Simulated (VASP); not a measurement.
# Al (I4/mmm) in VASP: further runs

The runs below take Al through single point, with PBEsol.

All numbers are computed with VASP 6.6.1; they aren't measurements. Logs are shortened: lines on timing, memory, paths and dates and some standing lists are left out, and cuts for length are marked.

### Step 1. The cell of the first run

Symmetry: I4/mmm, No. 139, tetragonal system. The conventional cell has a = 2.633 Å, b = 2.633 Å, c = 4.048 Å, α = 90.00°, β = 90.00°, γ = 90.00°. Within 3.5 Å of Al (site symmetry 4/mmm) lie 12 Al at 2.63 to 2.75 Å.

### Step 2. Single point, PBEsol (strain -0.080 along x and y, +0.000 along z)

File INCAR:

```
PREC = Accurate
ENCUT = 500
EDIFF = 1E-6
ISMEAR = 0
SIGMA = 0.15
LREAL = False
LASPH = True
NELM = 120
ALGO = Normal
ISIF = 2
LWAVE = False
LCHARG = False
GGA = PS
NBANDS = 8
GGA_COMPAT = False
```

File KPOINTS:

```
regular mesh
0
Gamma
  20 20 20
```

File POSCAR:

```
Al
1.0
    0.0000000000      1.8620616000      2.0239800000
    1.8620616000      0.0000000000      2.0239800000
    1.8620616000      1.8620616000      0.0000000000
Al
1
Direct
    0.0000000000      0.0000000000      0.0000000000
```

Potentials or basis: VASP PAW PBE potentials, release 64 (Al).

Started as:

```
> cat potpaw_PBE.64/Al/POTCAR > POTCAR
> mpirun -np 1 vasp_std > vasp.out
```

OUTCAR:

```text
PREC = Accurate
   ENCUT = 500
   EDIFF = 1E-6
   ISMEAR = 0
   LREAL = False
   LASPH = True
   NELM = 120
   ISIF = 2
   GGA = PS

 ion  position               nearest neighbor table
   1  0.000  0.000  0.000-

  LATTYP: Found a body centered tetragonal cell.
 ALAT       =     2.6333527687
 C/A-ratio  =     1.5371886548

  Lattice vectors:

 A1 = (  -1.8620616000,   0.0000000000,   2.0239800000)
 A2 = (   1.8620616000,   0.0000000000,   2.0239800000)
 A3 = (   0.0000000000,   1.8620616000,  -2.0239800000)

Analysis of symmetry for initial positions (statically):
=====================================================================
 Subroutine PRICEL returns:
 Original cell was already a primitive cell.

 Routine SETGRP: Setting up the symmetry group for a
 body centered tetragonal supercell.

 Subroutine GETGRP returns: Found 16 space group operations
 (whereof 16 operations were pure point group operations)
 out of a pool of 16 trial point group operations.

The static configuration has the point symmetry D_4h.

Analysis of symmetry for dynamics (positions and initial velocities):
=====================================================================
 Subroutine PRICEL returns:
 Original cell was already a primitive cell.

 Routine SETGRP: Setting up the symmetry group for a
 body centered tetragonal supercell.

 Subroutine GETGRP returns: Found 16 space group operations
 (whereof 16 operations were pure point group operations)
 out of a pool of 16 trial point group operations.

The dynamic configuration has the point symmetry D_4h.

 Subroutine INISYM returns: Found 16 space group operations
 (whereof 16 operations are pure point group operations),
 and found     1 'primitive' translations

----------------------------------------------------------------------------------------

                                     Primitive cell

  volume of cell :      14.0354

  direct lattice vectors                    reciprocal lattice vectors
     0.000000000  1.862061600  2.023980000    -0.268519581  0.268519581  0.247038014
     1.862061600  0.000000000  2.023980000     0.268519581 -0.268519581  0.247038014
     1.862061600  1.862061600  0.000000000     0.268519581  0.268519581 -0.247038014

  length of vectors
     2.750230616  2.750230616  2.633352769     0.453026832  0.453026832  0.453026832

  position of ions in fractional coordinates (direct lattice)
     0.000000000  0.000000000  0.000000000

  ion indices of the primitive-cell ions
   primitive index   ion index
                 1           1

----------------------------------------------------------------------------------------

 KPOINTS: regular mesh

Automatic generation of k-mesh.
 Grid dimensions read from file:
 generate k-points for:   20   20   20

 Generating k-lattice:

  Cartesian coordinates                     Fractional coordinates (reciprocal lattice)
    -0.013425979  0.013425979  0.012351901     0.050000000  0.000000000  0.000000000
     0.013425979 -0.013425979  0.012351901     0.000000000  0.050000000  0.000000000
     0.013425979  0.013425979 -0.012351901    -0.000000000 -0.000000000  0.050000000

  Length of vectors
     0.022651342  0.022651342  0.022651342

  Shift w.r.t. Gamma in fractional coordinates (k-lattice)
     0.000000000  0.000000000  0.000000000

 Subroutine IBZKPT returns following result:
 ===========================================

 Found    641 irreducible k-points:

 Following reciprocal coordinates:
            Coordinates               Weight
  0.000000  0.000000  0.000000      1.000000
  0.050000 -0.000000  0.000000      8.000000
  0.100000  0.000000  0.000000      8.000000
  0.150000  0.000000  0.000000      8.000000
  0.200000  0.000000  0.000000      8.000000
  0.250000  0.000000  0.000000      8.000000
[... 16 lines left out ...]
 -0.400000  0.050000  0.000000      8.000000
 -0.350000  0.050000  0.000000      8.000000
 [... further k-points ...]
   k-points           NKPTS =    641   k-points in BZ     NKDIM =    641   number of bands    NBANDS=      8
   number of dos      NEDOS =    301   number of ions     NIONS =      1
   total plane-waves  NPLWV =   8000
   dimension x,y,z NGX =    20 NGY =   20 NGZ =   20
   dimension x,y,z NGXF=    40 NGYF=   40 NGZF=   40
   ions per type =               1
   NGX,Y,Z   is equivalent  to a cutoff of  12.09, 12.09, 12.63 a.u.
   NGXF,Y,Z  is equivalent  to a cutoff of  24.18, 24.18, 25.25 a.u.
 SYSTEM =  unknown system
   PREC   = accura    normal or accurate (medium, high low for compatibility)
   ISTART =      0    job   : 0-new  1-cont  2-samecut
   ICHARG =      2    charge: 1-file 2-atom 10-const
   ISPIN  =      1    spin polarized calculation?
   LNONCOLLINEAR =      F non collinear calculations
   LSORBIT =      F    spin-orbit coupling
   LASPH  =      T    aspherical Exc in radial PAW
   ENCUT  =  500.0 eV  36.75 Ry    6.06 a.u.   5.01  5.01  4.80*2*pi/ulx,y,z
   NELM   =    120;   NELMIN=  2; NELMDL= -5     # of ELM steps
   EDIFF  = 0.1E-05   stopping-criterion for ELM
   LREAL  =      F    real-space projection
   EDIFFG = 0.1E-04   stopping-criterion for IOM
   NSW    =      0    number of steps for IOM
   IBRION =     -1    ionic relax: 0-MD 1-quasi-New 2-CG
   NFREE  =      0    steps in history (QN), initial steepest desc. (CG)
   ISIF   =      2    stress and relaxation
   ISYM   =      2    0-nonsym 1-usesym 2-fastsym
   POTIM  = 0.5000    time-step for ionic-motion
   TEBEG  =    0.0;   TEEND  =   0.0 temperature during run
   PSTRESS=    0.0 pullay stress
   NELECT =       3.0000    total number of electrons
   NUPDOWN=      -1.0000    fix difference up-down
   EMIN   =  10.00;   EMAX   =-10.00  energy-range for DOS
   EFERMI =   0.00;   METHOD = LEGACY
   ISMEAR =     0;   SIGMA  =   0.15  broadening in eV -4-tet -1-fermi 0-gaus
   EFERMI_NEDOS =   21; number of points for ismear=-14 and -15
   IALGO  =     38    algorithm
   IMIX   =      4    mixing-type and parameters
     AMIX     =   0.40;   BMIX     =  1.00
     AMIX_MAG =   1.60;   BMIX_MAG =  1.00
  volume/ion in A,a.u.               =      14.04        94.72
  Fermi-wavevector in a.u.,A,eV,Ry     =   0.978830  1.849720 13.035846  0.958108
  Thomas-Fermi vector in A             =   2.109636
   LORBIT       =      0    0 simple, 1 ext, 2 COOP (PROOUT), +10 PAW based schemes
   GGA     = PS    functional components
   LHFCALC =     F    Hartree Fock is set to
   AEXX    =    0.0000 exact exchange contribution
   IVDW    =     0    specifies the selected vdW correction
   LEPSILON=     F    determine dielectric tensor
   LRPA    =     F    only Hartree local field effects (RPA)
 non-spin polarized calculation
 Gauss-broadening in eV      SIGMA  =   0.15
  energy-cutoff  :      500.00
  volume of cell :       14.04
 maximum number of plane-waves:       372
   NGX =  9   NGY =  9   NGZ =  9

 number of electron       3.0000000 magnetization

 Free energy of the ion-electron system (eV)
  ---------------------------------------------------
  ext. energy  EPLUGINS =         0.00000000
  ---------------------------------------------------
  free energy    TOTEN  =        -3.97539584 eV

  energy without entropy =       -3.97096674  energy(sigma->0) =       -3.97318129

 E-fermi :   9.6845     XC(G=0): -10.8619

 val. band max:        9.6770510560   @ k =   0.5000   0.2500   0.0500
 cond. band min:       9.6917829485   @ k =  -0.4500   0.3500   0.0500
 fundamental gap:      0.0147318925
 Fermi energy:         9.6844920209

 k-point     1 :       0.0000    0.0000    0.0000
  band No.  band energies     occupation
      1      -2.5525      2.00000
      2      22.6713      0.00000
      3      23.7059      0.00000
      4      23.7059      0.00000
      5      26.0348      0.00000
      6      26.0348      0.00000
      7      26.3122      0.00000
      8      27.5742      0.00000

 k-point     2 :       0.0500   -0.0000    0.0000
  band No.  band energies     occupation
      1      -2.4767      2.00000
      2      21.9309      0.00000
      3      23.0004      0.00000
      4      23.5536      0.00000
      5      26.3088      0.00000
      6      26.3105      0.00000
      7      26.6209      0.00000
      8      28.0335      0.00000

 k-point     3 :       0.1000    0.0000    0.0000
  band No.  band energies     occupation
      1      -2.2494      2.00000
      2      19.9560      0.00000
      3      22.4317      0.00000
      4      23.2374      0.00000
      5      26.3069      0.00000
      6      26.8817      0.00000
      7      26.9962      0.00000
      8      27.5784      0.00000

 k-point     4 :       0.1500    0.0000    0.0000
  band No.  band energies     occupation
      1      -1.8717      2.00000
      2      17.7788      0.00000
      3      21.9362      0.00000
      4      22.9231      0.00000
      5      25.7808      0.00000
      6      26.3396      0.00000
      7      27.9205      0.00000
      8      28.4717      0.00000

 k-point     5 :       0.2000    0.0000    0.0000
  band No.  band energies     occupation
      1      -1.3449      2.00000
      2      15.6280      0.00000
      3      21.5023      0.00000
      4      22.6792      0.00000
      5      24.8738      0.00000
      6      26.0611      0.00000
      7      28.7710      0.00000
      8      29.1320      0.00000
[... 177 lines left out ...]
 k-point    22 :      -0.4500    0.0500    0.0000
  band No.  band energies     occupation
      1       3.9971      2.00000
      2       5.8312      2.00000
      3      18.9938      0.00000
      4      22.7488      0.00000
      5      22.8324      0.00000
      6      24.6500      0.00000
      7      26.8173      0.00000
      8      27.8539      0.00000

 k-point    23 :      -0.4000    0.0500    0.0000
  band No.  band energies     occupation
      1       2.7435      2.00000
      2       7.3688      2.00000
      3      18.8805      0.00000
      4      23.2295      0.00000
      5      23.2978      0.00000
      6      24.4346      0.00000
      7      26.9308      0.00000
      8      27.9286      0.00000

 k-point    24 :      -0.3500    0.0500    0.0000
  band No.  band energies     occupation
      1       1.5956      2.00000
      2       9.0587      2.00000
      3      18.8923      0.00000
      4      23.5030      0.00000
      5      23.8735      0.00000
      6      24.6686      0.00000
      7      26.7671      0.00000
      8      28.5247      0.00000

 [... further k-points ...]

------------------------ aborting loop because EDIFF is reached ----------------------------------------

  FORCE on cell =-STRESS in cart. coord.  units (eV):
  Direction    XX          YY          ZZ          XY          YZ          ZX
  --------------------------------------------------------------------------------------
  -------------------------------------------------------------------------------------
  Total        1.7916183      1.7916183      0.8696740      0.0000000      0.0000000      0.0000000
  in kB      204.5181129    204.5181129     99.2756551      0.0000000      0.0000000      0.0000000
  external PRESSURE =     169.4372936 kB  Pullay stress =       0.0000000 kB

 VOLUME and BASIS-vectors are now :
 -----------------------------------------------------------------------------
  energy-cutoff  :      500.00
  volume of cell :       14.04
      direct lattice vectors                 reciprocal lattice vectors
     0.000000000  1.862061600  2.023980000    -0.268519581  0.268519581  0.247038014
     1.862061600  0.000000000  2.023980000     0.268519581 -0.268519581  0.247038014
     1.862061600  1.862061600  0.000000000     0.268519581  0.268519581 -0.247038014

 POSITION                                       TOTAL-FORCE (eV/Angst)
 -----------------------------------------------------------------------------------
      0.00000      0.00000      0.00000        -0.000000      0.000000      0.000000
 -----------------------------------------------------------------------------------
    total drift:                                0.000000      0.000000     -0.000000

  FREE ENERGIE OF THE ION-ELECTRON SYSTEM (eV)
  ---------------------------------------------------
  free  energy   TOTEN  =        -3.9753958428 eV

  energy  without entropy=       -3.9709667393  energy(sigma->0) =       -3.97318129
```

Wall time 31 s (1 thread of Intel Xeon 8481C, shared host); peak memory 0.16 GiB.

Results:

| Item | Value |
| --- | --- |
| Free energy | -3.9754 eV |
| Pressure | 16.9 GPa |
| Band gap on the k mesh | zero (an odd number of electrons rules out a gap without spin polarisation) |

Caveat: the cell differs from its parent crystal (strain -0.080 along x and y, +0.000 along z); the stress differs along the axes, from 10 to 20 GPa; the PAW data sets were made with another functional, which shifts forces and pressure a little.

### Step 3. Single point, PBEsol (strain +0.000 along x and y, -0.040 along z)

File INCAR:

```
ALGO = Normal ; EDIFF = 1E-6
ENCUT = 500 ; GGA = PS
GGA_COMPAT = F ; ISIF = 2
ISMEAR = 0 ; LASPH = T
LCHARG = T ; LELF = T
LREAL = F ; LVHAR = T
LWAVE = F ; NBANDS = 8
NELM = 120 ; PREC = Accurate
SIGMA = 0.15
```

File KPOINTS:

```
k-points
0
Gamma
  20 20 20
```

File POSCAR:

```
Al
1.0
    0.0000000000      2.0239800000      1.9430208000
    2.0239800000      0.0000000000      1.9430208000
    2.0239800000      2.0239800000      0.0000000000
Al
1
Direct
    0.0000000000      0.0000000000      0.0000000000
```

Potentials or basis: VASP PAW PBE potentials, release 64 (Al).

Started as:

```
> cat potpaw_PBE.64/Al/POTCAR > POTCAR
> mpirun -np 1 vasp_std > vasp.out
```

Wall time 41 s (1 thread of Intel Xeon (Emerald Rapids), shared host); peak memory 0.18 GiB.

It converged, with:

```
Free energy            : -4.0908 eV
Pressure               : 1.6 GPa
Band gap on the k mesh : zero (an odd number of electrons rules out a gap without spin polarisation)
```

Stress tensor (GPa, compression positive):
```
0.84 0.00 0.00
0.00 0.84 0.00
0.00 0.00 3.03
```

Levels at points of the mesh, in eV from the Fermi level:
| k point | band 1 | band 2 | band 3 | band 4 | band 5 |
| --- | --- | --- | --- | --- | --- |
| (0.00, 0.00, 0.00) | -11.39 | 12.66 | 12.66 | 13.10 | 14.47 |
| (0.50, 0.00, 0.00) | -4.74 | -4.43 | 11.13 | 11.27 | 12.00 |
| (0.50, 0.50, 0.00) | -2.59 | -1.06 | 4.93 | 5.24 | 5.24 |
| (0.50, 0.00, 0.50) | -3.22 | -1.91 | 5.43 | 5.89 | 6.16 |

Caveat: the cell differs from its parent crystal (strain +0.000 along x and y, -0.040 along z); the PAW data sets were made with another functional, which shifts forces and pressure a little.

The gap in the log of VASP goes by the Fermi energy; the results here count the filled bands.